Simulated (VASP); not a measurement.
# Co (P6_3/mmc) in VASP: single point with LDA

Aim: the single point of Co with LDA.

Everything below comes from runs of VASP 6.6.1. Logs are shortened: lines on timing, memory, paths and dates and some standing lists are left out, and cuts for length are marked.

## 1. The cell of the first run

The structure is hexagonal, space group P6_3/mmc (No. 194). Conventional cell: a = 2.242 Å, b = 2.242 Å, c = 3.621 Å, α = 90.00°, β = 90.00°, γ = 120.00°. Within 2.9 Å of Co (site symmetry -6m2) lie 12 Co at 2.23 to 2.24 Å.

## 2. Single point, LDA, collinear spin, ferromagnetic start

Input file INCAR:

```
ALGO = Normal ; EDIFF = 1E-6
ENCUT = 520 ; ISIF = 2
ISMEAR = -1 ; ISPIN = 2
LASPH = T ; LCHARG = T
LELF = T ; LMAXMIX = 4
LORBIT = 11 ; LREAL = F
LVHAR = T ; LWAVE = F
MAGMOM = 1.7 1.7 ; NBANDS = 20
NELM = 150 ; PREC = Accurate
SIGMA = 0.1
```

Input file KPOINTS:

```
k-points
0
Gamma
  20 20 11
```

Input file POSCAR:

```
Co
1.0
    2.2424945252      0.0000000000      0.0000000000
   -1.1212472626      1.9420572267      0.0000000000
    0.0000000000      0.0000000000      3.6209911495
Co
2
Direct
    0.3333333333      0.6666666667      0.2500000000
    0.6666666667      0.3333333333      0.7500000000
```

Potentials or basis: VASP PAW LDA potentials, release 64 (Co).

Launch:

```
$ cat potpaw_LDA.64/Co/POTCAR > POTCAR
$ mpirun -np 1 vasp_std > vasp.out
```

OUTCAR:

```text
EDIFF = 1E-6
   ENCUT = 520
   ISIF = 2
   ISMEAR = -1
   ISPIN = 2
   LASPH = T
   LORBIT = 11
   LREAL = F
   NELM = 150
   PREC = Accurate

 ion  position               nearest neighbor table
   1  0.333  0.667  0.250-   2 2.23   2 2.23   2 2.23   2 2.23   2 2.23   2 2.23
   2  0.667  0.333  0.750-   1 2.23   1 2.23   1 2.23   1 2.23   1 2.23   1 2.23

  LATTYP: Found a hexagonal cell.
 ALAT       =     2.2424945252
 C/A-ratio  =     1.6147157145

  Lattice vectors:

 A1 = (   2.2424945252,   0.0000000000,   0.0000000000)
 A2 = (  -1.1212472626,   1.9420572267,   0.0000000000)
 A3 = (   0.0000000000,   0.0000000000,   3.6209911495)

Analysis of symmetry for initial positions (statically):
=====================================================================
 Subroutine PRICEL returns:
 Original cell was already a primitive cell.

 Routine SETGRP: Setting up the symmetry group for a
 hexagonal supercell.

 Subroutine GETGRP returns: Found 24 space group operations
 (whereof 12 operations were pure point group operations)
 out of a pool of 24 trial point group operations.

The static configuration has the point symmetry D_3d.
 The point group associated with its full space group is D_6h.

Analysis of symmetry for dynamics (positions and initial velocities):
=====================================================================
 Subroutine PRICEL returns:
 Original cell was already a primitive cell.

 Routine SETGRP: Setting up the symmetry group for a
 hexagonal supercell.

 Subroutine GETGRP returns: Found 24 space group operations
 (whereof 12 operations were pure point group operations)
 out of a pool of 24 trial point group operations.

The dynamic configuration has the point symmetry D_3d.
 The point group associated with its full space group is D_6h.

Analysis of structural, dynamic, and magnetic symmetry:
=====================================================================
 Subroutine PRICEL returns:
 Original cell was already a primitive cell.

 Routine SETGRP: Setting up the symmetry group for a
 hexagonal supercell.

 Subroutine GETGRP returns: Found 24 space group operations
 (whereof 12 operations were pure point group operations)
 out of a pool of 24 trial point group operations.

The overall configuration has the point symmetry D_3d.
 The point group associated with its full space group is D_6h.

 Subroutine INISYM returns: Found 24 space group operations
 (whereof 12 operations are pure point group operations),
 and found     1 'primitive' translations

----------------------------------------------------------------------------------------

                                     Primitive cell

  volume of cell :      15.7696

  direct lattice vectors                    reciprocal lattice vectors
     2.242494525  0.000000000  0.000000000     0.445931969  0.257458943  0.000000000
    -1.121247263  1.942057227  0.000000000     0.000000000  0.514917885  0.000000000
     0.000000000  0.000000000  3.620991150     0.000000000  0.000000000  0.276167480

  length of vectors
     2.242494525  2.242494525  3.620991150     0.514917885  0.514917885  0.276167480

  position of ions in fractional coordinates (direct lattice)
     0.333333333  0.666666667  0.250000000
     0.666666667  0.333333333  0.750000000

  ion indices of the primitive-cell ions
   primitive index   ion index
                 1           1
                 2           2

----------------------------------------------------------------------------------------

 KPOINTS: k-points

Automatic generation of k-mesh.
 Grid dimensions read from file:
 generate k-points for:   20   20   11

 Generating k-lattice:

  Cartesian coordinates                     Fractional coordinates (reciprocal lattice)
     0.022296598  0.012872947  0.000000000     0.050000000  0.000000000  0.000000000
     0.000000000  0.025745894  0.000000000     0.000000000  0.050000000  0.000000000
     0.000000000  0.000000000  0.025106135     0.000000000  0.000000000  0.090909091

  Length of vectors
     0.025745894  0.025745894  0.025106135

  Shift w.r.t. Gamma in fractional coordinates (k-lattice)
     0.000000000  0.000000000  0.000000000

 Subroutine IBZKPT returns following result:
 ===========================================

 Found    264 irreducible k-points:

 Following reciprocal coordinates:
            Coordinates               Weight
  0.000000  0.000000  0.000000      1.000000
  0.050000 -0.000000  0.000000      6.000000
  0.100000 -0.000000  0.000000      6.000000
  0.150000 -0.000000  0.000000      6.000000
  0.200000 -0.000000  0.000000      6.000000
  0.250000  0.000000  0.000000      6.000000
[... 16 lines left out ...]
  0.200000  0.100000  0.000000     12.000000
  0.250000  0.100000  0.000000     12.000000
 [... further k-points ...]
   k-points           NKPTS =    264   k-points in BZ     NKDIM =    264   number of bands    NBANDS=     20
   number of dos      NEDOS =    301   number of ions     NIONS =      2
   total plane-waves  NPLWV =   9072
   dimension x,y,z NGX =    18 NGY =   18 NGZ =   28
   dimension x,y,z NGXF=    36 NGYF=   36 NGZF=   56
   ions per type =               2
   NGX,Y,Z   is equivalent  to a cutoff of  13.34, 13.34, 12.86 a.u.
   NGXF,Y,Z  is equivalent  to a cutoff of  26.69, 26.69, 25.71 a.u.
 SYSTEM =  unknown system
   PREC   = accura    normal or accurate (medium, high low for compatibility)
   ISTART =      0    job   : 0-new  1-cont  2-samecut
   ICHARG =      2    charge: 1-file 2-atom 10-const
   ISPIN  =      2    spin polarized calculation?
   LNONCOLLINEAR =      F non collinear calculations
   LSORBIT =      F    spin-orbit coupling
   LASPH  =      T    aspherical Exc in radial PAW
   ENCUT  =  520.0 eV  38.22 Ry    6.18 a.u.   4.17  4.17  6.73*2*pi/ulx,y,z
   NELM   =    150;   NELMIN=  2; NELMDL= -5     # of ELM steps
   EDIFF  = 0.1E-05   stopping-criterion for ELM
   LREAL  =      F    real-space projection
   EDIFFG = 0.1E-04   stopping-criterion for IOM
   NSW    =      0    number of steps for IOM
   IBRION =     -1    ionic relax: 0-MD 1-quasi-New 2-CG
   NFREE  =      0    steps in history (QN), initial steepest desc. (CG)
   ISIF   =      2    stress and relaxation
   ISYM   =      2    0-nonsym 1-usesym 2-fastsym
   POTIM  = 0.5000    time-step for ionic-motion
   TEBEG  =    0.0;   TEEND  =   0.0 temperature during run
   PSTRESS=    0.0 pullay stress
   NELECT =      18.0000    total number of electrons
   NUPDOWN=      -1.0000    fix difference up-down
   EMIN   =  10.00;   EMAX   =-10.00  energy-range for DOS
   EFERMI =   0.00;   METHOD = LEGACY
   ISMEAR =    -1;   SIGMA  =   0.10  broadening in eV -4-tet -1-fermi 0-gaus
   EFERMI_NEDOS =   21; number of points for ismear=-14 and -15
   IALGO  =     38    algorithm
   IMIX   =      4    mixing-type and parameters
     AMIX     =   0.40;   BMIX     =  1.00
     AMIX_MAG =   1.60;   BMIX_MAG =  1.00
  volume/ion in A,a.u.               =       7.88        53.21
  Fermi-wavevector in a.u.,A,eV,Ry     =   1.710903  3.233138 39.826823  2.927189
  Thomas-Fermi vector in A             =   2.789116
   LORBIT       =     11    0 simple, 1 ext, 2 COOP (PROOUT), +10 PAW based schemes
   GGA     = CA    functional components
   LHFCALC =     F    Hartree Fock is set to
   AEXX    =    0.0000 exact exchange contribution
   IVDW    =     0    specifies the selected vdW correction
   LEPSILON=     F    determine dielectric tensor
   LRPA    =     F    only Hartree local field effects (RPA)
 spin polarized calculation
  energy-cutoff  :      520.00
  volume of cell :       15.77
 maximum number of plane-waves:       436
 NGX is ok and might be reduce to    18

 number of electron      18.0000017 magnetization       0.0467647

 number of electron      18.0000017 magnetization      -0.0078164

 Free energy of the ion-electron system (eV)
  ---------------------------------------------------
  ext. energy  EPLUGINS =         0.00000000
  ---------------------------------------------------
  free energy    TOTEN  =       -15.29106183 eV

  energy without entropy =      -15.16886113  energy(sigma->0) =      -15.22996148

 E-fermi :  15.6133     XC(G=0): -15.7284

 val. band max:       15.6132600183   @ k =   0.2500   0.0000   0.3636
 cond. band min:      15.6144502621   @ k =   0.4000   0.0500   0.1818
 fundamental gap:      0.0011902437
 Fermi energy:        15.6133378882

 spin component 1

 k-point     1 :       0.0000    0.0000    0.0000
  band No.  band energies     occupation
      1       4.5639      1.00000
      2       8.7303      1.00000
      3      12.7074      1.00000
      4      12.7412      1.00000
      5      12.7412      1.00000
      6      13.3051      1.00000
[... 12 lines left out ...]
     19      47.4982      0.00000
     20      47.4982      0.00000

 k-point     2 :       0.0500   -0.0000    0.0000
  band No.  band energies     occupation
      1       4.6778      1.00000
      2       8.8083      1.00000
      3      12.4988      1.00000
      4      12.8098      1.00000
      5      12.9244      1.00000
      6      13.2669      1.00000
[... 12 lines left out ...]
     19      48.8393      0.00000
     20      49.0477      0.00000
[... 465 lines left out ...]
      3      10.9697      1.00000
      4      11.2425      1.00000
      5      12.7597      1.00000
      6      12.7815      1.00000
[... 12 lines left out ...]
     19      45.9886      0.00000
     20      48.5348      0.00000

 k-point    24 :       0.2500    0.1000    0.0000
  band No.  band energies     occupation
      1       8.1719      1.00000
      2      10.0007      1.00000
      3      10.4772      1.00000
      4      11.2562      1.00000
      5      12.5879      1.00000
      6      12.8585      1.00000
[... 12 lines left out ...]
     19      45.7697      0.00000
     20      47.5862      0.00000

 [... further k-points ...]

 spin component 2

 k-point     1 :       0.0000    0.0000    0.0000
  band No.  band energies     occupation
      1       4.5632      1.00000
      2       8.7279      1.00000
      3      12.7038      1.00000
      4      12.7378      1.00000
      5      12.7378      1.00000
      6      13.3014      1.00000
[... 12 lines left out ...]
     19      47.4969      0.00000
     20      47.4969      0.00000

 k-point     2 :       0.0500   -0.0000    0.0000
  band No.  band energies     occupation
      1       4.6771      1.00000
      2       8.8059      1.00000
      3      12.4953      1.00000
      4      12.8063      1.00000
      5      12.9208      1.00000
      6      13.2633      1.00000
[... 12 lines left out ...]
     19      48.8387      0.00000
     20      49.0464      0.00000
[... 465 lines left out ...]
      3      10.9670      1.00000
      4      11.2396      1.00000
      5      12.7561      1.00000
      6      12.7782      1.00000
[... 12 lines left out ...]
     19      45.9875      0.00000
     20      48.5331      0.00000

 k-point    24 :       0.2500    0.1000    0.0000
  band No.  band energies     occupation
      1       8.1709      1.00000
      2       9.9979      1.00000
      3      10.4745      1.00000
      4      11.2534      1.00000
      5      12.5844      1.00000
      6      12.8552      1.00000
[... 12 lines left out ...]
     19      45.7685      0.00000
     20      47.5845      0.00000

 [... further k-points ...]

------------------------ aborting loop because EDIFF is reached ----------------------------------------

  FORCE on cell =-STRESS in cart. coord.  units (eV):
  Direction    XX          YY          ZZ          XY          YZ          ZX
  --------------------------------------------------------------------------------------
  -------------------------------------------------------------------------------------
  Total        9.5731147      9.5731147      9.6148733      0.0000000      0.0000000     -0.0000000
  in kB      972.6194884    972.6194885    976.8621256      0.0000000      0.0000000     -0.0000000
  external PRESSURE =     974.0337008 kB  Pullay stress =       0.0000000 kB

 VOLUME and BASIS-vectors are now :
 -----------------------------------------------------------------------------
  energy-cutoff  :      520.00
  volume of cell :       15.77
      direct lattice vectors                 reciprocal lattice vectors
     2.242494525  0.000000000  0.000000000     0.445931969  0.257458943  0.000000000
    -1.121247263  1.942057227  0.000000000     0.000000000  0.514917885  0.000000000
     0.000000000  0.000000000  3.620991150     0.000000000  0.000000000  0.276167480

 POSITION                                       TOTAL-FORCE (eV/Angst)
 -----------------------------------------------------------------------------------
     -0.00000      1.29470      0.90525        -0.000000      0.000000      0.000000
      1.12125      0.64735      2.71574         0.000000     -0.000000     -0.000000
 -----------------------------------------------------------------------------------
    total drift:                                0.000000     -0.000000     -0.000000

  FREE ENERGIE OF THE ION-ELECTRON SYSTEM (eV)
  ---------------------------------------------------
  free  energy   TOTEN  =       -15.2910618303 eV

  energy  without entropy=      -15.1688611272  energy(sigma->0) =      -15.22996148

 total charge

# of ion       s       p       d       tot
------------------------------------------
    1        0.651   0.868   7.595   9.114
    2        0.651   0.868   7.595   9.114
--------------------------------------------------
tot          1.301   1.736  15.190  18.228

 magnetization (x)

# of ion       s       p       d       tot
------------------------------------------
    1        0.000   0.000  -0.004  -0.004
    2        0.000   0.000  -0.004  -0.004
--------------------------------------------------
tot          0.000   0.000  -0.008  -0.007
```

It took 6.3 min on 1 thread of AMD EPYC 7R43 (Zen 3), shared host; peak memory 0.18 GiB.

Results:

```
Free energy            : -15.2911 eV
Pressure               : 97.4 GPa
Band gap on the k mesh : zero (filled and empty bands overlap)
Net moment             : -0.01 μB per cell
```

Stress tensor (GPa, compression positive):
```
97.26  0.00  0.00
 0.00 97.26  0.00
 0.00  0.00 97.69
```

Caveat: the cell stands under pressure; the moments typed at the start vanished in this run.
